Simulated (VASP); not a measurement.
A run of VASP 6.6.1:

File INCAR:

```
PREC = Accurate
ENCUT = 600
EDIFF = 1E-6
ISMEAR = 0
SIGMA = 0.05
LREAL = False
LASPH = True
NELM = 120
ALGO = Normal
ISIF = 2
LWAVE = False
LCHARG = False
NBANDS = 21
GGA_COMPAT = False
```

KPOINTS

```
Automatic mesh
0
Gamma
  8 8 6
```

The input POSCAR:

```
AlGaN2
1.0
    3.1152864669      0.0000000000      0.0000000000
    0.0000000000      3.1152864669      0.0000000000
    0.0000000000      0.0000000000      4.3843302008
Al Ga N
1 1 2
Direct
    0.4090232456      0.4938300992      0.4485306263
    0.0481098417      0.0125753362      0.0676274691
    0.4310605341      0.0122883952      0.7219071535
    0.1118063786      0.4813061695      0.2619347512
```

Potentials or basis: VASP PAW LDA potentials, release 64 (Al, Ga_d, N).

Run with:

```sh
$ cat potpaw_LDA.64/Al/POTCAR potpaw_LDA.64/Ga_d/POTCAR potpaw_LDA.64/N/POTCAR > POTCAR
$ mpirun -np 1 vasp_std > vasp.out
```

Hardware: 1 thread of Intel Xeon 6975P-C (shared host).

**Question.** How long does it take, and how much memory?

**Answer.** Run time: 2.6 min on 1 thread of Intel Xeon 6975P-C, with other jobs on the host, peak memory 0.32 GiB. Counts: scf iterations 14, k points 196.
